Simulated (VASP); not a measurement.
Set up this calculation in VASP 6.6.1, as the native input.

* Task: single point
* Functional: LDA
* Potentials or basis: VASP PAW LDA potentials, release 64 (K_sv, Au, F)
* Cutoff: 600 eV
* k mesh: 4 × 4 × 4
* Occupations: fermi-dirac, width 0.05 eV
* Spin: no spin polarisation
* Dipole correction: no
* Further INCAR settings: ALGO = Normal; EDIFF = 1e-06; NBANDS = 28

The structure of KAuF3 lies in POSCAR:

```
KAuF3
1.0
    4.3546369436      0.0000000000      0.0000000000
    0.0000000000      4.3546369436      0.0000000000
    0.0000000000      0.0000000000      4.3546369436
K Au F
1 1 3
Direct
    0.0000000000      0.0000000000      0.0000000000
    0.5000000000      0.5000000000      0.5000000000
    0.5000000000      0.5000000000      0.0000000000
    0.0000000000      0.5000000000      0.5000000000
    0.5000000000      0.0000000000      0.5000000000
```

These files were run (other wordings do the same):

INCAR

```
PREC = Accurate ; ENCUT = 600
EDIFF = 1E-6 ; ISMEAR = -1
SIGMA = 0.05 ; LREAL = False
LASPH = True ; NELM = 120
ALGO = Normal ; ISIF = 2
LWAVE = False ; LCHARG = False
NBANDS = 28 ; GGA_COMPAT = False
```

KPOINTS

```
Automatic mesh
0
Gamma
  4 4 4
```

Potentials or basis: VASP PAW LDA potentials, release 64 (K_sv, Au, F).

Run with:

```console
$ cat potpaw_LDA.64/K_sv/POTCAR potpaw_LDA.64/Au/POTCAR potpaw_LDA.64/F/POTCAR > POTCAR
$ mpirun -np 1 vasp_std > vasp.out
```

It gave:

```
Pressure               : -1.4 GPa
Band gap on the k mesh : zero (an odd number of electrons rules out a gap without spin polarisation)
```

Caveat: the k points lie up to 0.36 Å⁻¹ apart, too coarse for converged energies and pressures of a metal; spin-orbit coupling is left out, which moves the levels of the heavy elements; an odd number of electrons without spin polarisation forces a metal; a magnetic or distorted state may lie lower.

Run time: 17 s on 1 thread of Intel Xeon 8481C, with other jobs on the host, peak memory 0.18 GiB.
